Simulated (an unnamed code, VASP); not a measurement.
## Two plane-wave programs on Te2Mo

```
Mo Te
1.0
     3.55510    0.00000    0.00000
    -1.77755    3.07880    0.00000
     0.00000    0.00000   30.83293
Mo Te
1 2
Direct
  0.33333 0.66667 0.29190
  0.66667 0.33333 0.35053
  0.66667 0.33333 0.23326
```

Alike in both runs: functional PBE; k mesh 12 × 12 × 1; occupations gaussian, width 0.02 eV; no spin polarisation.

The unnamed code relaxed the structure, and its values are those at the end. VASP's run is a single point on that final structure, the one shown.

|  | VASP | unnamed code |
| --- | --- | --- |
| version | VASP 6.6.1 | unnamed code |
| potentials or method | VASP PAW PBE potentials, release 64 (Mo_sv, Te), cutoff 520 eV | scalar-relativistic, plane waves, PAW |
| valence electrons in the cell | 26 | 46 |

|  | VASP | unnamed code | unnamed code less VASP |
| --- | --- | --- | --- |
| gap on the k mesh at the Fermi level (eV) | 1.08 | 1.08 | +0.001 |
| least direct gap on the mesh (eV) | 1.08 | 1.08 | +0.001 |
| rms of the force components (eV/Å) | 0.006 | 0.000 | -0.0060 |

VASP's potentials hold 26 valence electrons a cell and the unnamed code's 46, so a difference there can come from the potentials and not from the codes.

Neither program's run includes spin-orbit coupling.

Run times:

|  | unnamed code | VASP |
| --- | --- | --- |
| wall time | 12 s | not given |
| run on | 4 threads | 1 core |
| processor | Intel Xeon Platinum 8259CL (Skylake/Cascade Lake) | AMD EPYC 7R13 (Zen 3) |
| launch command | `dft run input.yaml --threads 4 --pin off --max-ram 11264MiB --backend cpu --events-out ev --progress --plain --runs-dir out` | `mpirun -np 1 vasp_std > vasp.out` |

Each run was timed once on a host shared with other jobs, which can slow it. The unnamed code's time covers its whole relaxation, of 2 steps. The unnamed code was a development build.
